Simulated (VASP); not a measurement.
# SrO (R-3m) in VASP: a series of runs

SrO is run at these levels: PBE; tasks: single point, relaxation of the atoms.

All numbers are computed with VASP 6.6.1; they aren't measurements. Logs are shortened: lines on timing, memory, paths and dates and some standing lists are left out, and cuts for length are marked.

### 1 The cell of the first run

The structure is trigonal, space group R-3m (No. 166). Conventional cell: a = 3.710 Å, b = 3.710 Å, c = 8.944 Å, α = 90.00°, β = 90.00°, γ = 120.00°. Sr (site symmetry -3m) has 6 O at 2.61 Å within 3.4 Å. O (site symmetry -3m) has 6 Sr at 2.61 Å within 3.4 Å.

### 2 Single point, PBE (strained cell)

The input, INCAR:

```
SYSTEM = SrO
PREC = Accurate
ENCUT = 600
EDIFF = 1E-6
ISMEAR = 0
SIGMA = 0.02
LREAL = .False.
LASPH = .True.
NELM = 120
ALGO = Normal
ISIF = 2
LWAVE = .False.
LCHARG = .False.
GGA = PE
NBANDS = 15
GGA_COMPAT = .False.
```

The input, KPOINTS:

```
Automatic mesh
0
Gamma
  6 6 6
  0 0 0
```

The input, POSCAR:

```
SrO
1.0
   -0.0277077994      2.5958744563      2.5958744563
    2.5958744563     -0.0277077994      2.5958744563
    2.5958744563      2.5958744563     -0.0277077994
Sr O
1 1
Direct
    0.0000000000      0.0000000000      0.0000000000
    0.5000000000      0.5000000000      0.5000000000
```

Potentials or basis: VASP PAW PBE potentials, release 64 (Sr_sv, O).

Command:

```
> cat potpaw_PBE.64/Sr_sv/POTCAR potpaw_PBE.64/O/POTCAR > POTCAR
> mpirun -np 1 vasp_std > vasp.out
```

OUTCAR:

```text
SYSTEM = SrO
   PREC = Accurate
   ENCUT = 600
   EDIFF = 1E-6
   ISMEAR = 0
   LREAL = .False.
   LASPH = .True.
   NELM = 120
   ISIF = 2
   GGA = PE

 ion  position               nearest neighbor table
   1  0.000  0.000  0.000-   2 2.61   2 2.61   2 2.61   2 2.61   2 2.61   2 2.61
   2  0.500  0.500  0.500-   1 2.61   1 2.61   1 2.61   1 2.61   1 2.61   1 2.61

  LATTYP: Found a trigonal (rhomboedric) cell.
 ALAT       =     3.6712254232
 COS(alpha) =     0.4892983447

  Lattice vectors:

 A1 = (  -0.0277077994,   2.5958744563,   2.5958744563)
 A2 = (   2.5958744563,  -0.0277077994,   2.5958744563)
 A3 = (   2.5958744563,   2.5958744563,  -0.0277077994)

Analysis of symmetry for initial positions (statically):
=====================================================================
 Subroutine PRICEL returns:
 Original cell was already a primitive cell.

 Routine SETGRP: Setting up the symmetry group for a
 trigonal (rhombohedral) supercell.

 Subroutine GETGRP returns: Found 12 space group operations
 (whereof 12 operations were pure point group operations)
 out of a pool of 12 trial point group operations.

The static configuration has the point symmetry D_3d.

Analysis of symmetry for dynamics (positions and initial velocities):
=====================================================================
 Subroutine PRICEL returns:
 Original cell was already a primitive cell.

 Routine SETGRP: Setting up the symmetry group for a
 trigonal (rhombohedral) supercell.

 Subroutine GETGRP returns: Found 12 space group operations
 (whereof 12 operations were pure point group operations)
 out of a pool of 12 trial point group operations.

The dynamic configuration has the point symmetry D_3d.

 Subroutine INISYM returns: Found 12 space group operations
 (whereof 12 operations are pure point group operations),
 and found     1 'primitive' translations

----------------------------------------------------------------------------------------

                                     Primitive cell

  volume of cell :      35.5450

  direct lattice vectors                    reciprocal lattice vectors
    -0.027707799  2.595874456  2.595874456    -0.189556564  0.191601678  0.191601678
     2.595874456 -0.027707799  2.595874456     0.191601678 -0.189556564  0.191601678
     2.595874456  2.595874456 -0.027707799     0.191601678  0.191601678 -0.189556564

  length of vectors
     3.671225423  3.671225423  3.671225423     0.330687310  0.330687310  0.330687310

  position of ions in fractional coordinates (direct lattice)
     0.000000000  0.000000000  0.000000000
     0.500000000  0.500000000  0.500000000

[... 90 lines left out ...]
   EFERMI =   0.00;   METHOD = LEGACY
   ISMEAR =     0;   SIGMA  =   0.02  broadening in eV -4-tet -1-fermi 0-gaus
   EFERMI_NEDOS =   21; number of points for ismear=-14 and -15
   IALGO  =     38    algorithm
   IMIX   =      4    mixing-type and parameters
     AMIX     =   0.40;   BMIX     =  1.00
     AMIX_MAG =   1.60;   BMIX_MAG =  1.00
  volume/ion in A,a.u.               =      17.77       119.93
  Fermi-wavevector in a.u.,A,eV,Ry     =   1.254648  2.370940 21.417488  1.574141
  Thomas-Fermi vector in A             =   2.388443
   LORBIT       =      0    0 simple, 1 ext, 2 COOP (PROOUT), +10 PAW based schemes
   GGA     = PE    functional components
   LHFCALC =     F    Hartree Fock is set to
   AEXX    =    0.0000 exact exchange contribution
   IVDW    =     0    specifies the selected vdW correction
   LEPSILON=     F    determine dielectric tensor
   LRPA    =     F    only Hartree local field effects (RPA)
 non-spin polarized calculation
 Gauss-broadening in eV      SIGMA  =   0.02
  energy-cutoff  :      600.00
  volume of cell :       35.55
 maximum number of plane-waves:      1229
 NGX is ok and might be reduce to    30

 number of electron      16.0000002 magnetization

 Free energy of the ion-electron system (eV)
  ---------------------------------------------------
  ext. energy  EPLUGINS =         0.00000000
  ---------------------------------------------------
  free energy    TOTEN  =       -12.05421263 eV

  energy without entropy =      -12.05421263  energy(sigma->0) =      -12.05421263

 E-fermi :   1.6348     XC(G=0):  -9.8168

 val. band max:        1.4806879635   @ k =   0.0000   0.0000   0.0000
 cond. band min:       4.7426992375   @ k =   0.5000   0.5000   0.0000
 fundamental gap:      3.2620112740
 Fermi energy:         1.6347994408

 k-point     1 :       0.0000    0.0000    0.0000
  band No.  band energies     occupation
      1     -31.0948      2.00000
      2     -13.5764      2.00000
      3     -12.7770      2.00000
      4     -12.7770      2.00000
      5     -12.7721      2.00000
      6       1.4462      2.00000
      7       1.4462      2.00000
      8       1.4807      2.00000
      9       5.1264      0.00000
     10       7.5010      0.00000
     11       7.5010      0.00000
     12       7.6966      0.00000
     13       9.6375      0.00000
     14       9.6375      0.00000
[... 401 lines left out ...]
      2     -14.1303      2.00000
      3     -13.4829      2.00000
      4     -13.2241      2.00000
      5     -12.3402      2.00000
      6       0.6146      2.00000
      7       0.9412      2.00000
      8       1.0914      2.00000
      9       6.0507      0.00000
     10       8.8287      0.00000
     11       9.5784      0.00000
     12      12.0793      0.00000
     13      12.2037      0.00000
     14      13.8779      0.00000
     15      14.4545      0.00000

 [... further k-points ...]

------------------------ aborting loop because EDIFF is reached ----------------------------------------

  FORCE on cell =-STRESS in cart. coord.  units (eV):
  Direction    XX          YY          ZZ          XY          YZ          ZX
  --------------------------------------------------------------------------------------
  -------------------------------------------------------------------------------------
  Total       -0.1698501     -0.1698501     -0.1698501      0.1245997      0.1245997      0.1245997
  in kB       -7.6559180     -7.6559180     -7.6559180      5.6162778      5.6162778      5.6162778
  external PRESSURE =      -7.6559180 kB  Pullay stress =       0.0000000 kB

 VOLUME and BASIS-vectors are now :
 -----------------------------------------------------------------------------
  energy-cutoff  :      600.00
  volume of cell :       35.55
      direct lattice vectors                 reciprocal lattice vectors
    -0.027707799  2.595874456  2.595874456    -0.189556564  0.191601678  0.191601678
     2.595874456 -0.027707799  2.595874456     0.191601678 -0.189556564  0.191601678
     2.595874456  2.595874456 -0.027707799     0.191601678  0.191601678 -0.189556564

 POSITION                                       TOTAL-FORCE (eV/Angst)
 -----------------------------------------------------------------------------------
      0.00000      0.00000      0.00000         0.000000     -0.000000      0.000000
      2.58202      2.58202      2.58202        -0.000000      0.000000     -0.000000
 -----------------------------------------------------------------------------------
    total drift:                                0.000000      0.000000      0.000000

  FREE ENERGIE OF THE ION-ELECTRON SYSTEM (eV)
  ---------------------------------------------------
  free  energy   TOTEN  =       -12.0542126278 eV

  energy  without entropy=      -12.0542126278  energy(sigma->0) =      -12.05421263
```

OSZICAR:

```text
N       E                     dE             d eps       ncg     rms          rms(c)
DAV:   1     0.746293971423E+02    0.74629E+02   -0.91617E+03   960   0.116E+03
DAV:   2    -0.107137275512E+02   -0.85343E+02   -0.78426E+02  1298   0.232E+02
DAV:   3    -0.141958994452E+02   -0.34822E+01   -0.34622E+01  1360   0.415E+01
DAV:   4    -0.142508941348E+02   -0.54995E-01   -0.54992E-01  1155   0.498E+00
DAV:   5    -0.142519305128E+02   -0.10364E-02   -0.10364E-02  1268   0.533E-01    0.152E+01
DAV:   6    -0.122193946033E+02    0.20325E+01   -0.68842E+00   981   0.192E+01    0.178E+01
DAV:   7    -0.120640020756E+02    0.15539E+00   -0.33457E-01  1142   0.504E+00    0.103E+01
DAV:   8    -0.120525343878E+02    0.11468E-01   -0.12427E-01  1275   0.356E+00    0.369E-01
DAV:   9    -0.120535847596E+02   -0.10504E-02   -0.63517E-03  1174   0.512E-01    0.236E-01
DAV:  10    -0.120540325687E+02   -0.44781E-03   -0.45547E-04  1072   0.206E-01    0.909E-02
DAV:  11    -0.120541926609E+02   -0.16009E-03   -0.17039E-04  1072   0.975E-02    0.281E-02
DAV:  12    -0.120542127803E+02   -0.20119E-04   -0.29595E-05  1079   0.397E-02    0.224E-02
DAV:  13    -0.120542126278E+02    0.15248E-06   -0.16362E-06  1084   0.114E-02
   1 F= -.12054213E+02 E0= -.12054213E+02  d E =-.853865E-30
```

It took 38 s on 1 thread of Intel Xeon 8481C, shared host; peak memory 0.18 GiB.

What came out:

* Free energy: -12.0542 eV
* Pressure: -0.8 GPa
* Band gap on the k mesh: 3.26 eV (least direct gap 3.39 eV)

Stress tensor (GPa, compression positive):
```
-0.77  0.56  0.56
 0.56 -0.77  0.56
 0.56  0.56 -0.77
```

Caveat: the cell differs from its parent crystal (strained cell). A k mesh can miss the band edges.

### 3 Single point, PBE (strained cell)

The input, INCAR:

```
ALGO = Normal ; EDIFF = 1E-6
ENCUT = 600 ; GGA = PE
GGA_COMPAT = False ; ISIF = 2
ISMEAR = 0 ; LASPH = True
LCHARG = True ; LELF = True
LREAL = False ; LVHAR = True
LWAVE = False ; NBANDS = 15
NELM = 120 ; PREC = Accurate
SIGMA = 0.02
```

The input, KPOINTS:

```
k-points
0
Gamma
  6 6 6
```

The input, POSCAR:

```
SrO
1.0
   -0.0279697425      2.5956125133      2.5956125133
    2.5956125133     -0.0279697425      2.5956125133
    2.5956125133      2.5956125133     -0.0279697425
Sr O
1 1
Direct
    0.0000000000      0.0000000000      0.0000000000
    0.5000000000      0.5000000000      0.5000000000
```

Potentials or basis: VASP PAW PBE potentials, release 64 (Sr_sv, O).

Command:

```
> cat potpaw_PBE.64/Sr_sv/POTCAR potpaw_PBE.64/O/POTCAR > POTCAR
> mpirun -np 1 vasp_std > vasp.out
```

Wall time 37 s (1 thread of Intel Xeon 8481C, shared host); peak memory 0.18 GiB.

Results (log left out):

```
Free energy            : -12.0542 eV
Pressure               : -0.8 GPa
Band gap on the k mesh : 3.26 eV (least direct gap 3.39 eV)
```

Stress tensor (GPa, compression positive):
```
-0.75  0.57  0.57
 0.57 -0.75  0.57
 0.57  0.57 -0.75
```

Levels at points of the mesh, in eV from the valence-band top:
| k point | band 5 | band 6 | band 7 | band 8 | band 9 | band 10 | band 11 | band 12 |
| --- | --- | --- | --- | --- | --- | --- | --- | --- |
| (0.00, 0.00, 0.00) | -14.25 | -0.03 | -0.03 | 0.00 | 3.65 | 6.02 | 6.02 | 6.22 |
| (0.50, 0.00, 0.00) | -13.07 | -2.11 | -1.10 | -1.03 | 6.32 | 8.07 | 8.44 | 8.65 |
| (0.50, 0.50, 0.00) | -14.56 | -0.53 | -0.15 | -0.12 | 3.26 | 7.44 | 9.85 | 9.96 |
| (0.50, 0.50, 0.50) | -13.11 | -2.11 | -1.12 | -1.12 | 6.37 | 8.10 | 8.64 | 8.64 |

Caveat: the cell differs from its parent crystal (strained cell). A k mesh can miss the band edges.

(Continued in part 2 of 2.)
